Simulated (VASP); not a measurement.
Here is a VASP 6.6.1 calculation.

Contents of INCAR:

```
ALGO     = Normal         # electronic algorithm
EDIFF    = 1E-6           # SCF threshold, eV
EDIFFG   = -0.003         # ionic threshold
ENCUT    = 520            # plane-wave cutoff, eV
GGA      = PE             # functional
IBRION   = 2              # ionic algorithm
ISIF     = 2              # what is computed and relaxed
ISMEAR   = 0              # smearing method
LASPH    = T              # aspherical terms in the spheres
LCHARG   = F              # write CHGCAR
LREAL    = F              # projectors in reciprocal space
LWAVE    = F              # write WAVECAR
NELM     = 80             # most SCF steps
NSW      = 100            # ionic steps
PREC     = Accurate       # precision mode
SIGMA    = 0.01           # smearing width, eV
```

The input KPOINTS:

```
k-points
0
Gamma
  1 1 1
```

POSCAR

```
H2C
1.0
   12.0000000000      0.0000000000      0.0000000000
    0.0000000000     12.5000000000      0.0000000000
    0.0000000000      0.0000000000     13.0000000000
C H
2 4
Direct
    0.5000000000      0.5000000000      0.5513446154
    0.5000000000      0.5000000000      0.4486553846
    0.5000000000      0.5738265600      0.5952073077
    0.5000000000      0.4261734400      0.5952073077
    0.5000000000      0.5738265600      0.4047926923
    0.5000000000      0.4261734400      0.4047926923
```

Potentials or basis: VASP PAW PBE potentials, release 64 (C, H).

Run with:

```sh
$ cat potpaw_PBE.64/C/POTCAR potpaw_PBE.64/H/POTCAR > POTCAR
$ mpirun -np 1 vasp_gam > vasp.out
```

Q: Estimate the energy gained by relaxing.

A: 0.5 meV/atom.

Q: Estimate the gap between the frontier levels.

A: 5.67 eV.

Forces in eV/Å, atoms in the order of the input:
```
C    0.000  0.000  0.000
C    0.000  0.000  0.000
H    0.000  0.003  0.000
H    0.000 -0.003  0.000
H    0.000  0.003  0.000
H    0.000 -0.003  0.000
```

The PBE relaxation behind this (6 atoms in its input) took 7.9 min (wall time) on one MPI rank of Intel Xeon Platinum 8259CL (Skylake/Cascade Lake). The host was shared with other jobs, which can slow a run.
